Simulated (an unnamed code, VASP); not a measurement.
B: VASP beside the unnamed code

```
CELL_PARAMETERS angstrom
1.78213 -2.30843 0.00000
1.78213 2.30843 0.00000
-0.62028 0.00000 5.23242
ATOMIC_POSITIONS crystal
B 0.96667 0.96667 0.83918
B 0.56391 0.16387 0.34523
B 0.43609 0.83613 0.65477
B 0.16387 0.56391 0.34523
B 0.03333 0.03333 0.16082
B 0.83613 0.43609 0.65477
```

Change from the starting cell: the structure that the rattled cell fell into.

Alike in both runs: task relaxation of cell and atoms; functional PBE; k mesh 14 × 14 × 8; occupations gaussian, width 0.1 eV; no spin polarisation.

```csv
,VASP,unnamed code
version,VASP 6.6.1,unnamed code
potentials or method,"VASP PAW PBE potentials, release 64 (B)","scalar-relativistic, plane waves, PAW"
plane-wave cutoff (eV),600,420
valence electrons in the cell,18,18
```

|  | VASP | unnamed code | unnamed code less VASP |
| --- | --- | --- | --- |
| gap on the k mesh at the Fermi level, each at its own relaxed structure (eV) | none | none | - |
| relaxed volume (Å³/atom) | 7.17 | 7.17 | +0.002 |
| relaxed length of the cell vector where the two differ most in proportion (Å) | 5.264 | 5.265 | +0.0004 |

A gap of «none» marks a metal or a gap that the smearing closes.

Cost of the runs:

- unnamed code: 71 s of wall time on 1 thread of an AMD EPYC 9R14 (Zen 4), started by `dft run input.yaml --threads 1 --pin off --max-ram 2560MiB --backend cpu --events-out ev --progress --plain --runs-dir out`.

Each time is that of a single run on a shared host, so it is rough. The unnamed code's time covers its whole relaxation, of 8 steps. The unnamed code was a development build.
